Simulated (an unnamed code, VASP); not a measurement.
**One calculation of VH2, two programs**

File INCAR:

```
ALGO = Normal
EDIFF = 1E-7
EDIFFG = -0.005
ENCUT = 500
GGA_COMPAT = F
IBRION = 2
ISIF = 3
ISMEAR = 0
LASPH = T
LCHARG = F
LREAL = F
LWAVE = F
NELM = 120
NELMIN = 4
NSW = 100
PREC = Accurate
SIGMA = 0.1
```

File KPOINTS:

```
k-points
0
Gamma
  18 18 18
```

File POSCAR:

```
VH2
1.0
    0.0000000000      2.0673337374      2.0673337374
    2.0673337374      0.0000000000      2.0673337374
    2.0673337374      2.0673337374      0.0000000000
V H
1 2
Direct
    0.0000000000      0.0000000000      0.0000000000
    0.2500000000      0.2500000000      0.2500000000
    0.7500000000      0.7500000000      0.7500000000
```

Input for the unnamed code:

```yaml
crystal:
  lattice:
    - [0.0, 2.0673337374, 2.0673337374]
    - [2.0673337374, 0.0, 2.0673337374]
    - [2.0673337374, 2.0673337374, 0.0]
  atoms:
    - { symbol: V, position: [0.0, 0.0, 0.0] }
    - { symbol: H, position: [0.25, 0.25, 0.25] }
    - { symbol: H, position: [0.75, 0.75, 0.75] }
basis:
  ecutwfc: 420
kpoints:
  mp_grid: { grid: [18, 18, 18] }
hamiltonian:
  xc: lda
scf:
  occupations: { method: gaussian, width: 0.1 }
output:
  forces: true
  stress: true
  eigenvalues: true
  write_density: true
  write_potential: true
  elf: true
  volumetric_format: npy
relax:
  adjacent_minimum: "off"
  f_tol: 0.005
  max_steps: 80
  cell: { stress_tol: 0.05 }
```

Alike in both runs: task relaxation of cell and atoms; functional LDA; k mesh 18 × 18 × 18; occupations gaussian, width 0.1 eV; no spin polarisation.

|  | VASP | unnamed code |
| --- | --- | --- |
| version | VASP 6.6.1 | unnamed code |
| potentials or method | VASP PAW LDA potentials, release 64 (V_sv, H) | scalar-relativistic, plane waves, PAW |
| plane-wave cutoff (eV) | 500 | 420 |
| valence electrons in the cell | 15 | 15 |

|  | VASP | unnamed code | unnamed code less VASP |
| --- | --- | --- | --- |
| gap on the k mesh at the Fermi level, each at its own relaxed structure (eV) | none | none | - |
| relaxed volume (Å³/atom) | 5.89 | 5.88 | -0.006 |
| relaxed length of the cell vector where the two differ most in proportion (Å) | 2.924 | 2.923 | -0.0010 |

LDA's correlation is that of Perdew and Zunger in VASP and of Perdew and Wang (1992) in the unnamed code. A gap of «none» marks a metal or a gap that the smearing closes.

Noted on VASP's run: the relaxation stopped at its first step, so nothing moved.

Cost of the runs:

- unnamed code: 8.3 s of wall time on 1 thread of an Arm Neoverse V1, started by `dft run input.yaml --threads 1 --pin off --max-ram 3072MiB --backend cpu --events-out ev --progress --plain --runs-dir out`.

Each run was timed once on a host shared with other jobs, which can slow it. The unnamed code's time covers its whole relaxation, of 3 steps. The unnamed code was a development build. These times show the scale of the cost.
